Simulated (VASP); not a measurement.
Wanted: the native input for a VASP 6.6.1 run.

```yaml
Task: relaxation of shape and atoms at fixed volume
Functional: PBE
Potentials_or_basis: VASP PAW PBE potentials, release 64 (Pb_d, O)
Cutoff: 600 eV
k_mesh: 10 × 10 × 6
Occupations: gaussian, width 0.05 eV
Spin: no spin polarisation
Dipole_correction: no
Further_INCAR_settings: ALGO = Normal; EDIFF = 1e-07; IBRION = 2; EDIFFG = -0.01; NSW = 60; ISIF = 4
```

The structure of PbO lies in POSCAR:

```
PbO
1.0
    4.1713110488      0.0000000000      0.0000000000
   -2.0856555244      3.6124613354      0.0000000000
    0.0000000000      0.0000000000      5.6045545034
Pb O
2 2
Direct
    0.6666666667      0.3333333333      0.0217739894
    0.3333333333      0.6666666667      0.5217739894
    0.6666666667      0.3333333333      0.6034260106
    0.3333333333      0.6666666667      0.1034260106
```

The input as run:

INCAR

```
SYSTEM = PbO
PREC     = Accurate       ! precision mode
ENCUT    = 600            ! plane-wave cutoff, eV
EDIFF    = 1E-7           ! SCF threshold, eV
ISMEAR   = 0              ! smearing method
SIGMA    = 0.05           ! smearing width, eV
LREAL    = .FALSE.        ! projectors in reciprocal space
LASPH    = .TRUE.         ! aspherical terms in the spheres
NELM     = 80             ! most SCF steps
ALGO     = Normal         ! electronic algorithm
ISIF     = 4              ! what is computed and relaxed
LWAVE    = .FALSE.        ! write WAVECAR
LCHARG   = .FALSE.        ! write CHGCAR
GGA      = PE             ! functional
IBRION   = 2              ! ionic algorithm
NSW      = 60             ! ionic steps
EDIFFG   = -0.01          ! ionic threshold
```

KPOINTS

```
Automatic mesh
0
G
  10 10 6
  0 0 0
```

Potentials or basis: VASP PAW PBE potentials, release 64 (Pb_d, O).

Run with:

```sh
$ cat potpaw_PBE.64/Pb_d/POTCAR potpaw_PBE.64/O/POTCAR > POTCAR
$ mpirun -np 1 vasp_std > vasp.out
```

Results of the run:

```json
{
 "Energy gained by relaxing": "0.6 meV/atom",
 "Ionic steps": "6",
 "Pressure after relaxing": "2.8 GPa",
 "Band gap on the k mesh": "1.78 eV (least direct gap 1.90 eV)"
}
```

Caveat: spin-orbit coupling is left out, which moves the levels of the heavy elements.

Wall time 4.9 min on 1 thread of Intel(R) Xeon(R) 6975P-C (Granite Rapids), with other jobs on the host, peak memory 0.32 GiB.
